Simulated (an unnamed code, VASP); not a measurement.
**Ti in VASP and in the unnamed code**

Contents of POSCAR:

```
Ti
1.0
    4.4943310557      0.0000000000      0.0000000000
   -2.2471655278      3.8922048672      0.0000000000
    0.0000000000      0.0000000000      2.9179473691
Ti
3
Direct
    0.0000000000      0.0000000000      0.0000000000
    0.3333333333      0.6666666667      0.5000000000
    0.6666666667      0.3333333333      0.5000000000
```

Contents of INCAR.step1:

```
ALGO = Normal ; EDIFF = 1E-4
ENCUT = 520 ; GGA = PE
ISMEAR = 0 ; LASPH = T
LCHARG = F ; LREAL = F
LWAVE = T ; NBANDS = 25
NELM = 80 ; PREC = Accurate
SIGMA = 0.15
```

INCAR.step2

```
ALGO = Normal ; EDIFF = 1E-6
ENCUT = 520 ; ISIF = 2
ISMEAR = 0 ; ISTART = 1
LASPH = T ; LCHARG = F
LMIXTAU = T ; LREAL = F
LWAVE = F ; METAGGA = R2SCAN
NBANDS = 25 ; NELM = 80
PREC = Accurate ; SIGMA = 0.15
```

Contents of KPOINTS:

```
k-points
0
Gamma
  12 12 18
```

Input for the unnamed code:

```yaml
crystal:
  lattice:
    - [4.4943310557, 0.0, 0.0]
    - [-2.2471655278, 3.8922048672, 0.0]
    - [0.0, 0.0, 2.9179473691]
  atoms:
    - { symbol: Ti, position: [0.0, 0.0, 0.0] }
    - { symbol: Ti, position: [0.3333333333, 0.6666666667, 0.5] }
    - { symbol: Ti, position: [0.6666666667, 0.3333333333, 0.5] }
basis:
  ecutwfc: 500
kpoints:
  mp_grid: { grid: [12, 12, 18] }
hamiltonian:
  xc: r2scan
scf:
  occupations: { method: gaussian, width: 0.15 }
output:
  forces: true
  stress: true
  eigenvalues: true
```

Alike in both runs: task single point; functional r2SCAN; k mesh 12 × 12 × 18; occupations gaussian, width 0.15 eV; no spin polarisation.

|  | VASP | unnamed code |
| --- | --- | --- |
| version | VASP 6.6.1 | unnamed code |
| potentials or method | VASP PAW PBE potentials, release 64 (Ti_sv) | scalar-relativistic, plane waves, PAW |
| plane-wave cutoff (eV) | 520 | 500 |
| valence electrons in the cell | 36 | 36 |

The unnamed code gave:

```
gap on the k mesh at the Fermi level (eV)                     : none
pressure (GPa)                                                : -0.2
traceless stress, the component that is largest in VASP (GPa) : -6.29
```

Question: Estimate VASP's values.

Answer: gap on the k mesh at the Fermi level (eV): none; pressure (GPa): 0.2; traceless stress, the component that is largest in VASP (GPa): -6.37.

VASP's potentials were made for PBE, not for r2SCAN. A gap of «none» marks a metal or a gap that the smearing closes.

How long it took:

|  | VASP | unnamed code |
| --- | --- | --- |
| wall time | not given | 59 s |
| run on | 1 core | 1 thread |
| processor | Intel Xeon 6975P-C (Granite Rapids) | Intel Xeon at 2.5 GHz (Skylake/Cascade Lake) |
| launch command | `mpirun -np 1 vasp_std > vasp.out` | `dft run input.yaml --threads 1 --pin off --max-ram 2560MiB --backend cpu --events-out ev --progress --plain --runs-dir out` |

Each run was timed once on a host shared with other jobs, which can slow it. A run may also have computed things that aren't shown. The unnamed code was a development build.
